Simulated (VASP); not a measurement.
Input of a VASP 6.6.1 run:

Contents of INCAR:

```
PREC     = Accurate       # precision mode
ENCUT    = 520            # plane-wave cutoff, eV
EDIFF    = 1E-7           # SCF threshold, eV
ISMEAR   = 0              # smearing method
SIGMA    = 0.1            # smearing width, eV
LREAL    = False          # projectors in reciprocal space
LASPH    = True           # aspherical terms in the spheres
NELM     = 60             # most SCF steps
ALGO     = Normal         # electronic algorithm
ISIF     = 2              # what is computed and relaxed
LWAVE    = False          # write WAVECAR
LCHARG   = False          # write CHGCAR
NBANDS   = 98             # bands
```

KPOINTS

```
Automatic mesh
0
Gamma
  4 3 4
```

The input POSCAR:

```
Ru12C
1.0
    5.4000000000      0.0000000000      0.0000000000
   -4.0500000000      7.0148060000      0.0000000000
    0.0000000000      0.0000000000      4.2768000000
Ru C
12 1
Direct
    0.0031456888      0.0033463506      0.0366505331
    0.2002392938      0.2649575769      0.4716135896
   -0.0052599191      0.3359564042     -0.0030375514
    0.1443069453      0.5487885196      0.5034899925
   -0.0011170625      0.6632323118      0.0015446128
    0.1811125780      0.8731478818      0.4879292929
    0.5020388978     -0.0022686301      0.0008422185
    0.6634574539      0.2159867286      0.4967232510
    0.5130144138      0.3371799591     -0.0038157033
    0.6775194445      0.5562701235      0.5019077348
    0.4899773668      0.6580579705     -0.0022802095
    0.6271698368      0.8663983010      0.4860023850
    0.0088452248      0.0159486948      0.5924256453
```

Potentials or basis: VASP PAW LDA potentials, release 64 (Ru_pv, C).

Launch:

```sh
$ cat potpaw_LDA.64/Ru_pv/POTCAR potpaw_LDA.64/C/POTCAR > POTCAR
$ mpirun -np 1 vasp_std > vasp.out
```

(1) What does it give for the largest force?

(2) Estimate the pressure.

(3) Estimate the band gap on the k mesh.

Answers

(1) 1.057 eV/Å.

(2) 12.7 GPa.

(3) zero (bands 86 and 87 overlap by 0.67 eV).

Caveat: the k points lie up to 0.37 Å⁻¹ apart, too coarse for converged energies and pressures of a metal.

Timing: the LDA single point behind this (13 atoms in its input) needed 14 min of wall time on one MPI rank of Intel Xeon 8481C. The host was shared with other jobs.
